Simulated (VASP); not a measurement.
# Ti3O (P-31c) in VASP: single point with PBEsol

Aim: the single point of Ti3O with PBEsol.

Program: VASP 6.6.1. These are calculated values, not measurements. Logs are shortened: lines on timing, memory, paths and dates and some standing lists are left out, and cuts for length are marked.

### 1 The cell of the first run

The structure is trigonal, space group P-31c (No. 163). Conventional cell: a = 5.100 Å, b = 5.100 Å, c = 9.373 Å, α = 90.00°, β = 90.00°, γ = 120.00°. Ti (site symmetry 1) has 2 O at 2.09 Å and 12 Ti at 2.79 to 3.01 Å within 3.1 Å. O (site symmetry 32) has 6 Ti at 2.09 Å within 2.8 Å. O (site symmetry 32) has 6 Ti at 2.09 Å within 2.8 Å.

### 2 Single point, PBEsol

Contents of INCAR:

```
ALGO = Normal
EDIFF = 1E-7
ENCUT = 520
GGA = PS
ISIF = 2
ISMEAR = 0
LASPH = True
LCHARG = False
LREAL = Auto
LWAVE = False
NBANDS = 98
NELM = 80
PREC = Accurate
SIGMA = 0.1
```

Contents of KPOINTS:

```
k-points
0
Gamma
  9 9 4
```

Contents of POSCAR:

```
Ti3O
1.0
    5.0995733979      0.0000000000      0.0000000000
   -2.5497866989      4.4163601110      0.0000000000
    0.0000000000      0.0000000000      9.3728436911
Ti O
12 4
Direct
    0.3338528106      1.0059496155      0.1184839329
   -0.0059496155      0.3279031950      0.1184839329
    0.6720968050      0.6661471894      0.1184839329
   -0.0059496155      0.6661471894      0.3815160671
    0.6720968050      1.0059496155      0.3815160671
    0.3338528106      0.3279031950      0.3815160671
    0.6661471894     -0.0059496155      0.8815160671
    1.0059496155      0.6720968050      0.8815160671
    0.3279031950      0.3338528106      0.8815160671
    1.0059496155      0.3338528106      0.6184839329
    0.3279031950     -0.0059496155      0.6184839329
    0.6661471894      0.6720968050      0.6184839329
    0.6666666667      0.3333333333      0.2500000000
    0.3333333333      0.6666666667      0.7500000000
    0.0000000000      0.0000000000      0.2500000000
    0.0000000000      0.0000000000      0.7500000000
```

Potentials or basis: VASP PAW PBE potentials, release 64 (Ti_sv, O).

Launch:

```console
cat potpaw_PBE.64/Ti_sv/POTCAR potpaw_PBE.64/O/POTCAR > POTCAR
mpirun -np 1 vasp_std > vasp.out
```

OUTCAR:

```text
EDIFF = 1E-7
   ENCUT = 520
   GGA = PS
   ISIF = 2
   ISMEAR = 0
   LASPH = True
   LREAL = Auto
   NELM = 80
   PREC = Accurate

 ion  position               nearest neighbor table
   1  0.334  0.006  0.118-  13 2.09  15 2.09   8 2.79   9 2.79   7 2.81   3 2.92   2 2.92
   2  0.994  0.328  0.118-  13 2.09  15 2.09   9 2.79   7 2.79   8 2.81   3 2.92   1 2.92
   3  0.672  0.666  0.118-  13 2.09  15 2.09   8 2.79   7 2.79   9 2.81   1 2.92   2 2.92
   4  0.994  0.666  0.382-  13 2.09  15 2.09  11 2.79  12 2.79  10 2.81   5 2.92   6 2.92
   5  0.672  0.006  0.382-  13 2.09  15 2.09  12 2.79  10 2.79  11 2.81   4 2.92   6 2.92
   6  0.334  0.328  0.382-  13 2.09  15 2.09  11 2.79  10 2.79  12 2.81   5 2.92   4 2.92
   7  0.666  0.994  0.882-  14 2.09  16 2.09   2 2.79   3 2.79   1 2.81   9 2.92   8 2.92
   8  0.006  0.672  0.882-  14 2.09  16 2.09   3 2.79   1 2.79   2 2.81   9 2.92   7 2.92
   9  0.328  0.334  0.882-  14 2.09  16 2.09   2 2.79   1 2.79   3 2.81   7 2.92   8 2.92
  10  0.006  0.334  0.618-  14 2.09  16 2.09   5 2.79   6 2.79   4 2.81  11 2.92  12 2.92
  11  0.328  0.994  0.618-  14 2.09  16 2.09   6 2.79   4 2.79   5 2.81  10 2.92  12 2.92
  12  0.666  0.672  0.618-  14 2.09  16 2.09   5 2.79   4 2.79   6 2.81  11 2.92  10 2.92
  13  0.667  0.333  0.250-   3 2.09   5 2.09   4 2.09   1 2.09   2 2.09   6 2.09
  14  0.333  0.667  0.750-   9 2.09  11 2.09  10 2.09   7 2.09   8 2.09  12 2.09
  15  0.000  0.000  0.250-   2 2.09   5 2.09   3 2.09   6 2.09   4 2.09   1 2.09
  16  0.000  0.000  0.750-   8 2.09  11 2.09   9 2.09  12 2.09  10 2.09   7 2.09

  LATTYP: Found a hexagonal cell.
 ALAT       =     5.0995733979
 C/A-ratio  =     1.8379662297

  Lattice vectors:

 A1 = (   5.0995733979,   0.0000000000,   0.0000000000)
 A2 = (  -2.5497866989,   4.4163601110,   0.0000000000)
 A3 = (   0.0000000000,   0.0000000000,   9.3728436911)

Analysis of symmetry for initial positions (statically):
=====================================================================
 Subroutine PRICEL returns:
 Original cell was already a primitive cell.

 Routine SETGRP: Setting up the symmetry group for a
 hexagonal supercell.

 Subroutine GETGRP returns: Found 12 space group operations
 (whereof  6 operations were pure point group operations)
 out of a pool of 24 trial point group operations.

The static configuration has the point symmetry S_6 .
 The point group associated with its full space group is D_3d.

Analysis of symmetry for dynamics (positions and initial velocities):
=====================================================================
 Subroutine PRICEL returns:
 Original cell was already a primitive cell.

 Routine SETGRP: Setting up the symmetry group for a
 hexagonal supercell.

 Subroutine GETGRP returns: Found 12 space group operations
 (whereof  6 operations were pure point group operations)
[... 145 lines left out ...]
   EFERMI =   0.00;   METHOD = LEGACY
   ISMEAR =     0;   SIGMA  =   0.10  broadening in eV -4-tet -1-fermi 0-gaus
   EFERMI_NEDOS =   21; number of points for ismear=-14 and -15
   IALGO  =     38    algorithm
   IMIX   =      4    mixing-type and parameters
     AMIX     =   0.40;   BMIX     =  1.00
     AMIX_MAG =   1.60;   BMIX_MAG =  1.00
  volume/ion in A,a.u.               =      13.19        89.03
  Fermi-wavevector in a.u.,A,eV,Ry     =   1.517125  2.866950 31.316097  2.301668
  Thomas-Fermi vector in A             =   2.626422
   LORBIT       =      0    0 simple, 1 ext, 2 COOP (PROOUT), +10 PAW based schemes
   GGA     = PS    functional components
   LHFCALC =     F    Hartree Fock is set to
   AEXX    =    0.0000 exact exchange contribution
   IVDW    =     0    specifies the selected vdW correction
   LEPSILON=     F    determine dielectric tensor
   LRPA    =     F    only Hartree local field effects (RPA)
 non-spin polarized calculation
 Gauss-broadening in eV      SIGMA  =   0.10
  energy-cutoff  :      520.00
  volume of cell :      211.09
 maximum number of plane-waves:      5741
 NGX is ok and might be reduce to    40

 number of electron     168.0000013 magnetization

 Free energy of the ion-electron system (eV)
  ---------------------------------------------------
  ext. energy  EPLUGINS =         0.00000000
  ---------------------------------------------------
  free energy    TOTEN  =      -144.61949848 eV

  energy without entropy =     -144.57463183  energy(sigma->0) =     -144.59706515

 E-fermi :   9.3043     XC(G=0): -12.2926

 val. band max:        9.2988310494   @ k =   0.2222  -0.0000   0.2500
 cond. band min:       9.3150715093   @ k =   0.2222  -0.0000   0.5000
 fundamental gap:      0.0162404599
 Fermi energy:         9.3042932449

 k-point     1 :       0.0000    0.0000    0.0000
  band No.  band energies     occupation
      1     -47.3925      2.00000
      2     -47.3401      2.00000
      3     -47.2987      2.00000
      4     -47.2453      2.00000
      5     -47.2366      2.00000
      6     -47.2366      2.00000
[... 2365 lines left out ...]
     95      10.7712      0.00000
     96      10.7866      0.00000

 [... further k-points ...]

 [bands above 96 left out]

------------------------ aborting loop because EDIFF is reached ----------------------------------------

  FORCE on cell =-STRESS in cart. coord.  units (eV):
  Direction    XX          YY          ZZ          XY          YZ          ZX
  --------------------------------------------------------------------------------------
  -------------------------------------------------------------------------------------
  Total        0.1849783      0.1849783      0.2240891      0.0000000     -0.0000000      0.0000000
  in kB        1.4039827      1.4039827      1.7008331      0.0000000     -0.0000000      0.0000000
  external PRESSURE =       1.5029328 kB  Pullay stress =       0.0000000 kB

 VOLUME and BASIS-vectors are now :
 -----------------------------------------------------------------------------
  energy-cutoff  :      520.00
  volume of cell :      211.09
      direct lattice vectors                 reciprocal lattice vectors
     5.099573398  0.000000000  0.000000000     0.196094834  0.113215405  0.000000000
    -2.549786699  4.416360111  0.000000000     0.000000000  0.226430811  0.000000000
     0.000000000  0.000000000  9.372843691     0.000000000  0.000000000  0.106691206

 POSITION                                       TOTAL-FORCE (eV/Angst)
 -----------------------------------------------------------------------------------
      1.68734      0.02628      1.11053         0.008055     -0.017189     -0.043296
      4.23315      1.44814      1.11053         0.010859      0.015570     -0.043296
      1.72887      2.94195      1.11053        -0.018914      0.001619     -0.043296
      3.37070      2.94195      3.57589         0.018914      0.001619      0.043296
      3.41224      0.02628      3.57589        -0.008055     -0.017189      0.043296
      0.86642      1.44814      3.57589        -0.010859      0.015570      0.043296
[... 8 lines left out ...]
      0.00000      0.00000      2.34321         0.000000     -0.000000     -0.000000
      0.00000      0.00000      7.02963         0.000000     -0.000000     -0.000000
 -----------------------------------------------------------------------------------
    total drift:                               -0.000000      0.000000     -0.000000

  FREE ENERGIE OF THE ION-ELECTRON SYSTEM (eV)
  ---------------------------------------------------
  free  energy   TOTEN  =      -144.6194984755 eV

  energy  without entropy=     -144.5746318281  energy(sigma->0) =     -144.59706515
```

OSZICAR:

```text
N       E                     dE             d eps       ncg     rms          rms(c)
DAV:   1     0.274569059799E+04    0.27457E+04   -0.81405E+04  8508   0.219E+03
DAV:   2     0.340154916424E+03   -0.24055E+04   -0.23588E+04  8428   0.700E+02
DAV:   3    -0.987882467843E+02   -0.43894E+03   -0.42776E+03 12022   0.250E+02
[... 11 lines left out ...]
DAV:  15    -0.144619498278E+03   -0.11623E-05   -0.12856E-05 11280   0.111E-02    0.704E-03
DAV:  16    -0.144619498157E+03    0.12068E-06   -0.18799E-06  9528   0.521E-03    0.603E-03
DAV:  17    -0.144619498508E+03   -0.35094E-06   -0.11975E-06  7960   0.406E-03    0.268E-03
DAV:  18    -0.144619498381E+03    0.12693E-06   -0.41781E-07  6976   0.257E-03    0.970E-04
DAV:  19    -0.144619498476E+03   -0.94613E-07   -0.17250E-07  6192   0.159E-03
   1 F= -.14461950E+03 E0= -.14459707E+03  d E =-.448666E-01
```

stdout:

```text
POSCAR found type information on POSCAR TiO
 POSCAR found :  2 types and      16 ions
 scaLAPACK will be used
 -----------------------------------------------------------------------------
|                                                                             |
|                                                                             |
|     You enforced a specific xc type in the INCAR file but a different       |
|     I HOPE YOU KNOW WHAT YOU ARE DOING!                                     |
|                                                                             |
 -----------------------------------------------------------------------------

 LDA part: xc-table for (Slater+PW92), standard interpolation
 POSCAR, INCAR and KPOINTS ok, starting setup
 FFT: planning ... GRIDC
 FFT: planning ... GRID_SOFT
 FFT: planning ... GRID
 WAVECAR not read
 entering main loop
```

Wall time 80 min (1 thread of Intel Xeon 8259CL, shared host); peak memory 0.67 GiB.

What came out:

```
Free energy            : -144.6195 eV
Pressure               : 0.2 GPa
Largest force          : 0.047 eV/Å
Band gap on the k mesh : zero (bands 84 and 85 overlap by 0.28 eV)
```

Forces in eV/Å, atoms in the order of the input:
```
Ti   0.008 -0.017 -0.043
Ti   0.011  0.016 -0.043
Ti  -0.019  0.002 -0.043
Ti   0.019  0.002  0.043
Ti  -0.008 -0.017  0.043
Ti  -0.011  0.016  0.043
Ti  -0.008  0.017  0.043
Ti  -0.011 -0.016  0.043
Ti   0.019 -0.002  0.043
Ti  -0.019 -0.002 -0.043
Ti   0.008  0.017 -0.043
Ti   0.011 -0.016 -0.043
O    0.000  0.000  0.000
O    0.000  0.000  0.000
O    0.000  0.000  0.000
O    0.000  0.000  0.000
```

Caveat: the PAW data sets were made with another functional, which shifts forces and pressure a little.
